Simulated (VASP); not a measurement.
# In3GaN4 (an interface model) in VASP: further runs

In3GaN4 (an interface model) is run at these levels: PBEsol; tasks: single point.

Program: VASP 6.6.1. These are calculated values, not measurements. Logs are shortened: lines on timing, memory, paths and dates and some standing lists are left out, and cuts for length are marked.

### 1 The cell of the first run

The cell holds layers of an interface, 8 atoms: a = 3.537 Å, b = 3.537 Å, c = 11.027 Å, α = 90.00°, β = 90.00°, γ = 120.00°.

### 2 Single point, PBEsol

Contents of INCAR:

```
SYSTEM = In3GaN4
ALGO = Normal
EDIFF = 1E-6
ENCUT = 520
GGA = PS
GGA_COMPAT = .False.
ISIF = 2
ISMEAR = -1
LASPH = .True.
LCHARG = .False.
LREAL = .False.
LWAVE = .False.
NBANDS = 46
NELM = 120
PREC = Accurate
SIGMA = 0.05
```

Contents of KPOINTS:

```
k-points
0
Gamma
  6 6 2
  0 0 0
```

Contents of POSCAR:

```
In3GaN4
1.0
    3.5369287890     -0.0000002887      0.0000000000
   -1.7684641445      3.0630703270      0.0000000000
    0.0000000000      0.0000000000     11.0268712204
Ga In N
1 3 4
Direct
    0.6666670000      0.3333330000      0.2082050000
    0.6666670000      0.3333330000      0.7041520000
    0.3333330000      0.6666670000      0.4447210000
    0.3333330000      0.6666670000      0.9635720000
    0.3333330000      0.6666670000      0.1615410000
    0.3333330000      0.6666670000      0.6412020000
    0.6666670000      0.3333330000      0.3837920000
    0.6666670000      0.3333330000      0.9004610000
```

Potentials or basis: VASP PAW PBE potentials, release 64 (Ga_d, In_d, N).

Command:

```sh
cat potpaw_PBE.64/Ga_d/POTCAR potpaw_PBE.64/In_d/POTCAR potpaw_PBE.64/N/POTCAR > POTCAR
mpirun -np 1 vasp_std > vasp.out
```

OUTCAR:

```text
SYSTEM = In3GaN4
   EDIFF = 1E-6
   ENCUT = 520
   GGA = PS
   ISIF = 2
   ISMEAR = -1
   LASPH = .True.
   LREAL = .False.
   NELM = 120
   PREC = Accurate

 ion  position               nearest neighbor table
   1  0.667  0.333  0.208-   7 1.94   5 2.11   5 2.11   5 2.11   3 3.31   3 3.31   3 3.31   4 3.38
                             4 3.38   4 3.38
   2  0.667  0.333  0.704-   6 2.16   6 2.16   6 2.16   8 2.16   4 3.51   4 3.51   4 3.51   3 3.51
                             3 3.51   3 3.51
   3  0.333  0.667  0.445-   7 2.15   7 2.15   7 2.15   6 2.17   1 3.31   1 3.31   1 3.31   2 3.51
                             2 3.51   2 3.51
   4  0.333  0.667  0.964-   8 2.16   8 2.16   8 2.16   5 2.18   1 3.38   1 3.38   1 3.38   2 3.51
                             2 3.51   2 3.51
   5  0.333  0.667  0.162-   1 2.11   1 2.11   1 2.11   4 2.18
   6  0.333  0.667  0.641-   2 2.16   2 2.16   2 2.16   3 2.17
   7  0.667  0.333  0.384-   1 1.94   3 2.15   3 2.15   3 2.15
   8  0.667  0.333  0.900-   4 2.16   4 2.16   4 2.16   2 2.16

  LATTYP: Found a hexagonal cell.
 ALAT       =     3.5369287890
 C/A-ratio  =     3.1176401557

  Lattice vectors:

 A1 = (   3.5369287890,  -0.0000002887,   0.0000000000)
 A2 = (  -1.7684641445,   3.0630703270,   0.0000000000)
 A3 = (   0.0000000000,   0.0000000000,  11.0268712204)

Analysis of symmetry for initial positions (statically):
=====================================================================
 Subroutine PRICEL returns:
 Original cell was already a primitive cell.

 Routine SETGRP: Setting up the symmetry group for a
 hexagonal supercell.

 Subroutine GETGRP returns: Found  6 space group operations
 (whereof  6 operations were pure point group operations)
 out of a pool of 24 trial point group operations.

The static configuration has the point symmetry C_3v.

Analysis of symmetry for dynamics (positions and initial velocities):
=====================================================================
 Subroutine PRICEL returns:
 Original cell was already a primitive cell.

 Routine SETGRP: Setting up the symmetry group for a
 hexagonal supercell.

 Subroutine GETGRP returns: Found  6 space group operations
 (whereof  6 operations were pure point group operations)
 out of a pool of 24 trial point group operations.

The dynamic configuration has the point symmetry C_3v.

 Subroutine INISYM returns: Found  6 space group operations
 (whereof  6 operations are pure point group operations),
 and found     1 'primitive' translations

----------------------------------------------------------------------------------------

                                     Primitive cell

  volume of cell :     119.4636

  direct lattice vectors                    reciprocal lattice vectors
     3.536928789 -0.000000289  0.000000000     0.282731179  0.163234892  0.000000000
    -1.768464145  3.063070327  0.000000000     0.000000027  0.326469829  0.000000000
     0.000000000  0.000000000 11.026871220     0.000000000  0.000000000  0.090687556

  length of vectors
     3.536928789  3.536928789 11.026871220     0.326469829  0.326469829  0.090687556

  position of ions in fractional coordinates (direct lattice)
     0.666667000  0.333333000  0.208205000
     0.666667000  0.333333000  0.704152000
     0.333333000  0.666667000  0.444721000
     0.333333000  0.666667000  0.963572000
     0.333333000  0.666667000  0.161541000
     0.333333000  0.666667000  0.641202000
     0.666667000  0.333333000  0.383792000
     0.666667000  0.333333000  0.900461000

  ion indices of the primitive-cell ions
   primitive index   ion index
                 1           1
                 2           2
                 3           3
                 4           4
                 5           5
                 6           6
                 7           7
                 8           8

----------------------------------------------------------------------------------------

 KPOINTS: k-points

Automatic generation of k-mesh.
 Grid dimensions read from file:
 generate k-points for:    6    6    2

 Generating k-lattice:

  Cartesian coordinates                     Fractional coordinates (reciprocal lattice)
     0.047121863  0.027205815  0.000000000     0.166666667  0.000000000  0.000000000
     0.000000004  0.054411638  0.000000000     0.000000000  0.166666667  0.000000000
     0.000000000  0.000000000  0.045343778     0.000000000  0.000000000  0.500000000

  Length of vectors
     0.054411638  0.054411638  0.045343778

  Shift w.r.t. Gamma in fractional coordinates (k-lattice)
     0.000000000  0.000000000  0.000000000

 Subroutine IBZKPT returns following result:
 ===========================================

 Found     14 irreducible k-points:

 Following reciprocal coordinates:
            Coordinates               Weight
  0.000000  0.000000  0.000000      1.000000
  0.166667  0.000000  0.000000      6.000000
  0.333333 -0.000000  0.000000      6.000000
  0.500000 -0.000000  0.000000      3.000000
  0.166667  0.166667  0.000000      6.000000
  0.333333  0.166667  0.000000     12.000000
  0.333333  0.333333  0.000000      2.000000
  0.000000  0.000000  0.500000      1.000000
  0.166667  0.000000  0.500000      6.000000
  0.333333 -0.000000  0.500000      6.000000
  0.500000 -0.000000  0.500000      3.000000
  0.166667  0.166667  0.500000      6.000000
  0.333333  0.166667  0.500000     12.000000
  0.333333  0.333333  0.500000      2.000000
   k-points           NKPTS =     14   k-points in BZ     NKDIM =     14   number of bands    NBANDS=     46
   number of dos      NEDOS =    301   number of ions     NIONS =      8
   total plane-waves  NPLWV =  65856
   dimension x,y,z NGX =    28 NGY =   28 NGZ =   84
   dimension x,y,z NGXF=    56 NGYF=   56 NGZF=  168
   ions per type =               1   3   4
   NGX,Y,Z   is equivalent  to a cutoff of  13.16, 13.16, 12.66 a.u.
   NGXF,Y,Z  is equivalent  to a cutoff of  26.32, 26.32, 25.33 a.u.
 SYSTEM =  In3GaN4
   PREC   = accura    normal or accurate (medium, high low for compatibility)
   ISTART =      0    job   : 0-new  1-cont  2-samecut
   ICHARG =      2    charge: 1-file 2-atom 10-const
   ISPIN  =      1    spin polarized calculation?
   LNONCOLLINEAR =      F non collinear calculations
   LSORBIT =      F    spin-orbit coupling
   LASPH  =      T    aspherical Exc in radial PAW
   ENCUT  =  520.0 eV  38.22 Ry    6.18 a.u.   6.58  6.58 20.50*2*pi/ulx,y,z
   NELM   =    120;   NELMIN=  2; NELMDL= -5     # of ELM steps
   EDIFF  = 0.1E-05   stopping-criterion for ELM
   LREAL  =      F    real-space projection
   EDIFFG = 0.1E-04   stopping-criterion for IOM
   NSW    =      0    number of steps for IOM
   IBRION =     -1    ionic relax: 0-MD 1-quasi-New 2-CG
   NFREE  =      0    steps in history (QN), initial steepest desc. (CG)
   ISIF   =      2    stress and relaxation
   ISYM   =      2    0-nonsym 1-usesym 2-fastsym
   POTIM  = 0.5000    time-step for ionic-motion
   TEBEG  =    0.0;   TEEND  =   0.0 temperature during run
   PSTRESS=    0.0 pullay stress
   NELECT =      72.0000    total number of electrons
   NUPDOWN=      -1.0000    fix difference up-down
   EMIN   =  10.00;   EMAX   =-10.00  energy-range for DOS
   EFERMI =   0.00;   METHOD = LEGACY
   ISMEAR =    -1;   SIGMA  =   0.05  broadening in eV -4-tet -1-fermi 0-gaus
   EFERMI_NEDOS =   21; number of points for ismear=-14 and -15
   IALGO  =     38    algorithm
   IMIX   =      4    mixing-type and parameters
     AMIX     =   0.40;   BMIX     =  1.00
     AMIX_MAG =   1.60;   BMIX_MAG =  1.00
  volume/ion in A,a.u.               =      14.93       100.77
  Fermi-wavevector in a.u.,A,eV,Ry     =   1.382846  2.613200 26.017917  1.912263
  Thomas-Fermi vector in A             =   2.507499
   LORBIT       =      0    0 simple, 1 ext, 2 COOP (PROOUT), +10 PAW based schemes
   GGA     = PS    functional components
   LHFCALC =     F    Hartree Fock is set to
   AEXX    =    0.0000 exact exchange contribution
   IVDW    =     0    specifies the selected vdW correction
   LEPSILON=     F    determine dielectric tensor
   LRPA    =     F    only Hartree local field effects (RPA)
 non-spin polarized calculation
  energy-cutoff  :      520.00
  volume of cell :      119.46
 maximum number of plane-waves:      3281
 NGX is ok and might be reduce to    28
   NGX = 13   NGY = 13   NGZ = 41

 number of electron      72.0000011 magnetization

 Free energy of the ion-electron system (eV)
  ---------------------------------------------------
  ext. energy  EPLUGINS =         0.00000000
  ---------------------------------------------------
  free energy    TOTEN  =       -47.28926117 eV

  energy without entropy =      -47.28530228  energy(sigma->0) =      -47.28728172

 E-fermi :   5.8402     XC(G=0): -10.9803

 val. band max:        5.7929253216   @ k =   0.0000   0.0000   0.0000
 cond. band min:       7.1487370210   @ k =   0.0000   0.0000   0.5000
 fundamental gap:      1.3558116994
 Fermi energy:         5.8402073351

 k-point     1 :       0.0000    0.0000    0.0000
  band No.  band energies     occupation
      1      -9.0734      2.00000
      2      -8.8681      2.00000
      3      -8.7501      2.00000
      4      -8.7097      2.00000
      5      -7.8338      2.00000
      6      -7.8338      2.00000
[... 38 lines left out ...]
     45      13.8930      0.00000
     46      15.0278      0.00000

 k-point     2 :       0.1667    0.0000    0.0000
  band No.  band energies     occupation
      1      -9.0531      2.00000
      2      -8.8566      2.00000
      3      -8.7567      2.00000
      4      -8.6807      2.00000
      5      -7.8115      2.00000
      6      -7.7842      2.00000
[... 38 lines left out ...]
     45      14.3543      0.00000
     46      14.6117      0.00000

 k-point     3 :       0.3333   -0.0000    0.0000
  band No.  band energies     occupation
      1      -9.0615      2.00000
      2      -8.8752      2.00000
      3      -8.8214      2.00000
      4      -8.6427      2.00000
      5      -7.7766      2.00000
      6      -7.7717      2.00000
[... 38 lines left out ...]
     45      13.8965      0.00000
     46      14.1505      0.00000

 k-point     4 :       0.5000   -0.0000    0.0000
  band No.  band energies     occupation
      1      -9.0805      2.00000
      2      -8.8939      2.00000
      3      -8.8713      2.00000
      4      -8.6354      2.00000
      5      -7.7810      2.00000
      6      -7.7686      2.00000
[... 430 lines left out ...]
     45      14.1105      0.00000
     46      14.2806      0.00000

 k-point    13 :       0.3333    0.1667    0.5000
  band No.  band energies     occupation
      1      -9.0679      2.00000
      2      -8.8827      2.00000
      3      -8.8526      2.00000
      4      -8.6337      2.00000
      5      -7.7831      2.00000
      6      -7.7616      2.00000
[... 38 lines left out ...]
     45      13.5194      0.00000
     46      13.8575      0.00000

 k-point    14 :       0.3333    0.3333    0.5000
  band No.  band energies     occupation
      1      -9.0678      2.00000
      2      -8.8782      2.00000
      3      -8.8630      2.00000
      4      -8.6267      2.00000
      5      -7.7899      2.00000
      6      -7.7507      2.00000
[... 38 lines left out ...]
     45      12.7824      0.00000
     46      13.1306      0.00000

------------------------ aborting loop because EDIFF is reached ----------------------------------------

  FORCE on cell =-STRESS in cart. coord.  units (eV):
  Direction    XX          YY          ZZ          XY          YZ          ZX
  --------------------------------------------------------------------------------------
  -------------------------------------------------------------------------------------
  Total       -4.6132515     -4.6132515      0.0968453      0.0000000     -0.0000000      0.0000000
  in kB      -61.8702893    -61.8702893      1.2988339      0.0000000     -0.0000000      0.0000000
  external PRESSURE =     -40.8139149 kB  Pullay stress =       0.0000000 kB

 VOLUME and BASIS-vectors are now :
 -----------------------------------------------------------------------------
  energy-cutoff  :      520.00
  volume of cell :      119.46
      direct lattice vectors                 reciprocal lattice vectors
     3.536928789 -0.000000289  0.000000000     0.282731179  0.163234892  0.000000000
    -1.768464145  3.063070327  0.000000000     0.000000027  0.326469829  0.000000000
     0.000000000  0.000000000 11.026871220     0.000000000  0.000000000  0.090687556

 POSITION                                       TOTAL-FORCE (eV/Angst)
 -----------------------------------------------------------------------------------
      1.76847      1.02102      2.29585        -0.000000     -0.000000      0.024068
      1.76847      1.02102      7.76459        -0.000000      0.000000     -0.008371
     -0.00000      2.04205      4.90388         0.000000     -0.000000      0.001234
     -0.00000      2.04205     10.62518        -0.000000      0.000000     -0.011025
     -0.00000      2.04205      1.78129         0.000000     -0.000000      0.007548
     -0.00000      2.04205      7.07045         0.000000      0.000000      0.013351
      1.76847      1.02102      4.23202        -0.000000      0.000000     -0.029796
      1.76847      1.02102      9.92927         0.000000     -0.000000      0.002991
 -----------------------------------------------------------------------------------
    total drift:                               -0.000061      0.000035      0.000435

  FREE ENERGIE OF THE ION-ELECTRON SYSTEM (eV)
  ---------------------------------------------------
  free  energy   TOTEN  =       -47.2892611675 eV

  energy  without entropy=      -47.2853022803  energy(sigma->0) =      -47.28728172
```

Run time: 78 s. Hardware: 1 thread of AMD EPYC 7R43 (Zen 3), shared host; peak memory 0.24 GiB.

What came out:

| Quantity | Value |
| --- | --- |
| Free energy | -47.2893 eV |
| Pressure | -4.1 GPa |
| Largest force | 0.030 eV/Å |
| Band gap on the k mesh | zero (filled and empty bands touch) |

Forces on the atoms (eV/Å):
```
Ga   0.000  0.000  0.024
In   0.000  0.000 -0.008
In   0.000  0.000  0.001
In   0.000  0.000 -0.011
N    0.000  0.000  0.008
N    0.000  0.000  0.013
N    0.000  0.000 -0.030
N    0.000  0.000  0.003
```

Caveat: the PAW data sets were made with another functional, which shifts forces and pressure a little; spin-orbit coupling is left out, which moves the levels of the heavy elements.

### 3 Single point, PBEsol

Contents of INCAR:

```
  PREC = Accurate
  ENCUT = 520
  EDIFF = 1E-6
  ISMEAR = -1
  SIGMA = 0.05
  LREAL = F
  LASPH = T
  NELM = 120
  ALGO = Normal
  ISIF = 2
  LWAVE = F
  LCHARG = F
  GGA = PS
  NBANDS = 46
  GGA_COMPAT = F
```

Contents of KPOINTS:

```
regular mesh
0
Gamma
  6 6 2
```

Contents of POSCAR:

```
In3GaN4
1.0
    3.5369290000      0.0000000000      0.0000000000
   -1.7684640000      3.0630700000      0.0000000000
    0.0000000000      0.0000000000     11.0204370000
Ga In N
1 3 4
Direct
    0.6666670000      0.3333330000      0.2155030000
    0.6666670000      0.3333330000      0.7039000000
    0.3333330000      0.6666670000      0.4424460000
    0.3333330000      0.6666670000      0.9653550000
    0.3333330000      0.6666670000      0.1622920000
    0.3333330000      0.6666670000      0.6393830000
    0.6666670000      0.3333330000      0.3779290000
    0.6666670000      0.3333330000      0.9008380000
```

Potentials or basis: VASP PAW PBE potentials, release 64 (Ga_d, In_d, N).

Command:

```sh
cat potpaw_PBE.64/Ga_d/POTCAR potpaw_PBE.64/In_d/POTCAR potpaw_PBE.64/N/POTCAR > POTCAR
mpirun -np 1 vasp_std > vasp.out
```

Run time: 83 s. Hardware: 1 thread of AMD EPYC 7R43 (Zen 3), shared host; peak memory 0.24 GiB.

Results (log left out):

```
Free energy            : -47.1136 eV
Pressure               : -2.8 GPa
Largest force          : 2.910 eV/Å
Band gap on the k mesh : zero (filled and empty bands touch)
```

Forces on the atoms (eV/Å):
```
Ga   0.000  0.000 -2.910
In   0.000  0.000  0.148
In   0.000  0.000  0.193
In   0.000  0.000  0.085
N    0.000  0.000  0.276
N    0.000  0.000 -0.150
N    0.000  0.000  2.536
N    0.000  0.000 -0.179
```

Stress tensor (GPa, compression positive):
```
-6.53  0.00  0.00
 0.00 -6.53  0.00
 0.00  0.00  4.67
```

Levels at points of the mesh, in eV from the Fermi level:
```csv
k point,band 32,band 33,band 34,band 35,band 36,band 37,band 38,band 39,band 40,band 41
"(0.00, 0.00, 0.00)",-0.52,-0.52,-0.15,-0.09,-0.04,-0.04,2.26,2.50,2.67,6.63
"(0.50, 0.00, 0.00)",-1.79,-1.65,-1.60,-1.26,-0.83,3.23,3.50,3.87,4.20,5.23
"(0.00, 0.00, 0.50)",-0.75,-0.29,-0.29,-0.12,-0.12,1.26,1.45,2.51,2.81,6.45
"(0.50, 0.00, 0.50)",-2.08,-1.60,-1.17,-1.11,-1.02,3.08,3.34,3.93,4.28,5.83
```

Caveat: the PAW data sets were made with another functional, which shifts forces and pressure a little; spin-orbit coupling is left out, which moves the levels of the heavy elements.
